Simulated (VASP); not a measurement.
The system is Ti.

```
Ti
1.0
     0.00000    2.13512    2.13512
     2.13512    0.00000    2.13512
     2.13512    2.13512    0.00000
Ti
1
Direct
  0.00000 0.00000 0.00000
```

This isn't the form of Ti at room conditions, which is hcp.

Base run:

* Program: VASP 6.6.1
* Functional: PBE
* Potentials or basis: VASP PAW PBE potentials, release 64 (Ti_sv)
* Cutoff: 520 eV
* k mesh: 20 × 20 × 20
* Occupations: gaussian, width 0.15 eV
* Spin: collinear spin
* Starting moments: [0.125] μB
* Fixed moment: 0.125 μB

Its results: pressure -10.0 GPa; site moments Ti +0.08 μB.

Question: The run is repeated on the same cell with these changes: fixed moment from 0.125 μB to 0.625 μB; moments at the start from [0.12] to [0.62]. What comes out?

Answer: Pressure -9.3 GPa; site moments Ti +0.41 μB.

Caveats: the cell stands under tension; the total moment is fixed, so each spin has its own Fermi level and the state may be an excited one.

Run times: of two timed runs behind this (PBE single point), the shorter took 3.8 min of wall time and the longer 4 min, on one MPI rank of Intel Xeon Platinum 8375C (Ice Lake). Launch command: `mpirun -np 1 vasp_std > vasp.out`. The hosts were shared with other jobs, which can slow a run.
